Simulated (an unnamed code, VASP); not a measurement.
# Two plane-wave programs on WC

```
CELL_PARAMETERS angstrom
0.00000 2.17269 2.17269
2.17269 0.00000 2.17269
2.17269 2.17269 0.00000
ATOMIC_POSITIONS crystal
W 0.00000 0.00000 0.00000
C 0.50000 0.50000 0.50000
```

Alike in both runs: functional PBEsol; k mesh 16 × 16 × 16; occupations gaussian, width 0.1 eV; no spin polarisation.

The unnamed code relaxed the structure, and its values are those at the end. VASP's run is a single point on that final structure, the one shown.

```csv
,VASP,unnamed code
version,VASP 6.6.1,unnamed code
potentials or method,"VASP PAW PBE potentials, release 64 (W_sv, C_h)","scalar-relativistic, plane waves, PAW"
plane-wave cutoff (eV),1300,420
valence electrons in the cell,18,18
```

```tsv
	VASP	unnamed code	unnamed code less VASP
gap on the k mesh at the Fermi level (eV)	none	none	-
pressure (GPa)	1.0	0.0	-1.02
```

VASP's potentials were made for PBE, not for PBEsol. A gap of «none» marks a metal or a gap that the smearing closes.

Spin-orbit coupling is off throughout.

Time and hardware:

- unnamed code: 5.7 s of wall time on 2 threads of an Arm Neoverse V2, started by `dft run input.yaml --threads 2 --pin off --max-ram 5120MiB --backend cpu --events-out ev --progress --plain --runs-dir out`.

Each time is that of a single run on a shared host, so it is rough. The unnamed code's time covers its whole relaxation, of 4 steps. The unnamed code was a development build.
